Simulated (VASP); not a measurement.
Input of a VASP 6.6.1 run:

The input INCAR:

```
SYSTEM = ZrS2
PREC = Accurate
ENCUT = 500
EDIFF = 1E-6
ISMEAR = 0
SIGMA = 0.1
LREAL = .False.
LASPH = .True.
NELM = 120
ALGO = Normal
ISIF = 2
LWAVE = .False.
LCHARG = .True.
GGA = PE
LELF = .True.
LVHAR = .True.
NBANDS = 19
GGA_COMPAT = .False.
```

File KPOINTS:

```
regular mesh
0
Gamma
  12 12 12
  0 0 0
```

POSCAR

```
ZrS2
1.0
    4.6117119176      0.0000000000      0.0000000000
   -2.3058559588      3.9938596756      0.0000000000
    0.0000000000      0.0000000000      3.6511607442
Zr S
1 2
Direct
    0.0000000000      0.0000000000      0.5000000000
    0.3333333333      0.6666666667      0.5000000000
    0.6666666667      0.3333333333      0.5000000000
```

Potentials or basis: VASP PAW PBE potentials, release 64 (Zr_sv, S).

Launch:

```console
$ cat potpaw_PBE.64/Zr_sv/POTCAR potpaw_PBE.64/S/POTCAR > POTCAR
$ mpirun -np 1 vasp_std > vasp.out
```

(1) Predict the pressure.

(2) Predict the band gap on the k mesh.

Results:

(1) -0.1 GPa.

(2) zero (band 12 reaches 7.45 eV, above the bottom of band 13 at 5.10 eV).

Run time: the PBE single point behind this (3 atoms in its input) took 2 min of wall time on one MPI rank of Intel Xeon Platinum 8259CL (Skylake/Cascade Lake). The host was shared, so the time is rough.
